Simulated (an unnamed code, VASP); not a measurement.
One calculation of YSn3B2, two programs

INCAR

```
SYSTEM = YSn3B2
  PREC = Accurate
  ENCUT = 520
  EDIFF = 1E-6
  ISMEAR = -1
  SIGMA = 0.1
  LREAL = .FALSE.
  LASPH = .TRUE.
  NELM = 60
  ALGO = Normal
  ISIF = 2
  LWAVE = .FALSE.
  LCHARG = .FALSE.
  GGA = PS
  NBANDS = 38
```

Contents of KPOINTS:

```
Automatic mesh
0
G
  7 7 9
  0 0 0
```

POSCAR

```
YSn3B2
1.0
    5.8967730000      0.0000000000      0.0000000000
   -2.9483860000      5.1067600000      0.0000000000
    0.0000000000      0.0000000000      3.5593870000
B Y Sn
2 1 3
Direct
    0.3333000000      0.6667000000      0.0000000000
    0.6666000000      0.3333000000      0.0000000000
    0.0000000000      0.0000000000      0.0000000000
    0.5000000000      0.0000000000      0.5000000000
    0.5000000000      0.5000000000      0.5000000000
    0.0000000000      0.5000000000      0.5000000000
```

Input for the unnamed code:

```yaml
crystal:
  lattice:
    - [5.896773, 0.0, 0.0]
    - [-2.948386, 5.10676, 0.0]
    - [0.0, 0.0, 3.559387]
  atoms:
    - { symbol: B, position: [0.3333, 0.6667, 0.0] }
    - { symbol: B, position: [0.6666, 0.3333, 0.0] }
    - { symbol: "Y", position: [0.0, 0.0, 0.0] }
    - { symbol: Sn, position: [0.5, 0.0, 0.5] }
    - { symbol: Sn, position: [0.5, 0.5, 0.5] }
    - { symbol: Sn, position: [0.0, 0.5, 0.5] }
  symmetry: { tolerance: 0.0003 }
kpoints:
  mp_grid: { grid: [7, 7, 9], shift: [0, 0, 0] }
  band_path:
    path:
      - [0.0, 0.0, 0.0]
      - [0.49999982, 2.3e-07, 0.0]
      - [0.33333322, 0.33333368, 0.0]
      - [0.0, 0.0, 0.0]
      - [0.0, 0.0, 0.5]
      - [0.49999982, 2.3e-07, 0.5]
      - [0.33333322, 0.33333368, 0.5]
      - [0.0, 0.0, 0.5]
      - [0.49999982, 2.3e-07, 0.5]
      - [0.49999982, 2.3e-07, 0.0]
      - [0.33333322, 0.33333368, 0.5]
    npoints: 7
magnetization:
  spin_polarized: false
scf:
  occupations: { method: fermi_dirac }
  lower_state_search: "off"
  max_iter: 200
hamiltonian:
  pseudopotentials: { kind: paw }
  xc: pbesol
basis:
  ecutwfc: 420
  fft_grid_basis: typed
output:
  forces: true
  stress: true
  eigenvalues: true
  bader: true
  populations: true
  elf: true
  write_potential: true
  volumetric_format: npy
  dos:
    e_range: [-12, 8]
    de: 0.05
    projected: { site_lists: { B: [B], Sn: [Sn], "Y": ["Y"] } }
checkpoint:
  read: saved_state
```

Alike in both runs: task single point; functional PBEsol; k mesh 7 × 7 × 9; no spin polarisation.

|  | VASP | unnamed code |
| --- | --- | --- |
| version | VASP 6.6.1 | unnamed code |
| potentials or method | VASP PAW PBE potentials, release 64 (B, Y_sv, Sn_d) | PAW plane waves |
| plane-wave cutoff (eV) | 520 | 420 |
| occupations | fermi-dirac, width 0.1 eV | fermi-dirac |
| valence electrons in the cell | 59 | 59 |

|  | VASP | unnamed code | unnamed code less VASP |
| --- | --- | --- | --- |
| pressure (GPa) | 8.1 | 8.1 | +0.02 |
| traceless stress, the component that is largest in VASP (GPa) | -4.45 | -4.46 | -0.008 |

VASP's potentials were made for PBE, not for PBEsol. The unnamed code's warnings: structure snapped to symmetry.

Cost of the runs:

|  | unnamed code | VASP |
| --- | --- | --- |
| wall time | 38 s | not given |
| run on | 1 thread | 1 core |
| processor | AMD EPYC 9R45 (Zen 5) | Intel Xeon Platinum 8488C (Sapphire Rapids) |
| launch command | `dft run input.yaml --threads 1 --pin off --max-ram 2560MiB --backend cpu --events-out ev --progress --plain --runs-dir out` | `mpirun -np 1 vasp_std > vasp.out` |

Each run was timed once on a shared host, so it is rough. A time includes anything else that the run computed. The unnamed code was a development build.
